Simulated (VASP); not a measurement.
Runs of VASP 6.6.1 on Cr. The structure is that of space group Im-3m (No. 229), or close to it. The cells are those of the table. 

```tsv
cell	gap on the mesh (eV)	pressure (GPa)
a = 2.927, b = 2.927, c = 2.747 Å, 2 atoms	none	-13.4
a = 2.758, b = 2.758, c = 2.850 Å, 2 atoms	none	8.0
a = 2.814 Å, 2 atoms	none	-0.5
a = 2.702, b = 2.702, c = 2.882 Å, 2 atoms	none	18.6
a = 2.927, b = 2.927, c = 2.757 Å, 2 atoms	none	(b)
a = 2.702, b = 2.702, c = 2.889 Å, 2 atoms	none	17.8
a = 2.758, b = 2.758, c = 2.848 Å, 2 atoms	none	8.2
a = 2.871, b = 2.871, c = 2.781 Å, 2 atoms	none	(a)
```

Alike in all rows: task single point; level PBEsol; potentials or basis VASP PAW PBE potentials, release 64 (Cr_pv); no spin polarisation; k mesh 14 × 14 × 14; cutoff (eV) 520; smearing gaussian 0.1 eV.

Q: Fill in the values left out.

A: (a) -7.6; (b) -14.3.

Caveats: the PAW data sets were made with another functional, which shifts forces and pressure a little; the run has no spin polarisation.

A gap of «none» marks levels without a gap at the run's occupations.

Time and hardware: 8 timed runs behind this (PBEsol single point; inputs of 2 atoms) took 14 to 51 s of wall time each (median 35 s), on one MPI rank of Intel Xeon 6975P-C (Granite Rapids) or Intel Xeon Platinum 8488C (Sapphire Rapids). Launch command: `mpirun -np 1 vasp_std > vasp.out`. The hosts were shared with other jobs.
